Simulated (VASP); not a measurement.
BN:

```xyz
4
Lattice="2.3060 0.0000 0.0000 -1.1530 2.1550 0.0000 0.0000 0.0000 6.2569" Properties=species:S:1:pos:R:3 pbc="T T T"
B     0.0000    1.4367    1.5642
B     1.1530    0.7183    4.6927
N     0.0000    1.4367    4.6927
N     1.1530    0.7183    1.5642
```

This cell differs from its parent crystal: normal strain along x -0.0733, normal strain along z -0.0367.

```yaml
Program: VASP 6.6.1
Task: relaxation of the atoms
Functional: LDA
Potentials_or_basis: VASP PAW LDA potentials, release 64 (B, N)
Cutoff: 520 eV
k_mesh: 12 × 12 × 4
Occupations: gaussian, width 0.05 eV
Spin: no spin polarisation
```

At the start: pressure 38.1 GPa; volume 7.77 Å³/atom.

**Question.** Where does the relaxation end?

**Answer.** Over 28 steps the energy falls by 12.3 meV/atom at a fixed cell; space group Cmcm (No. 63, to 0.1 Å) before and after.

The path:
```tsv
step	energy change (eV)	largest force (eV/Å)	pressure (GPa)
1	0.0000	1.6114	38.10
2	0.9155	8.1547	41.85
3	-0.0483	0.0241	36.58
4	-0.0483	0.0265	36.59
5	-0.0483	0.0258	36.59
6	-0.0483	0.0222	36.59
7	-0.0484	0.0158	36.58
8	-0.0485	0.0104	36.57
9	-0.0487	0.0316	36.56
10	-0.0487	0.0342	36.60
11	-0.0487	0.0147	36.58
12	-0.0487	0.0124	36.58
13	-0.0487	0.0141	36.58
14	-0.0488	0.0200	36.58
15	-0.0488	0.0311	36.59
16	-0.0488	0.0539	36.61
17	-0.0488	0.0994	36.63
18	-0.0488	0.0711	36.62
19	-0.0488	0.0703	36.62
20	-0.0488	0.0700	36.62
21	-0.0488	0.0696	36.62
22	-0.0488	0.0686	36.62
23	-0.0489	0.0663	36.62
24	-0.0489	0.0623	36.61
25	-0.0490	0.0541	36.61
26	-0.0491	0.0400	36.60
27	-0.0492	0.0114	36.58
28	-0.0492	0.0040	36.57
```

Final structure:
```yaml
crystal:
  lattice:
    - [2.30596, 0.00000, 0.00000]
    - [-1.15298, 2.15498, 0.00000]
    - [0.00000, 0.00000, 6.25690]
  atoms:
    - { symbol: B, position: [0.32388, 0.64776, 0.25000] }
    - { symbol: B, position: [0.67612, 0.35224, 0.75000] }
    - { symbol: N, position: [0.34968, 0.69936, 0.75000] }
    - { symbol: N, position: [0.65032, 0.30064, 0.25000] }
```

Caveat: the cell differs from its parent crystal (normal strain along x -0.0733, normal strain along z -0.0367).

Cost: the LDA relaxation behind this (4 atoms in its input) took 4.3 min of wall time on one MPI rank of Intel Xeon Platinum 8488C (Sapphire Rapids). The command was `mpirun -np 1 vasp_std > vasp.out`. The host was shared with other jobs, which can slow a run.
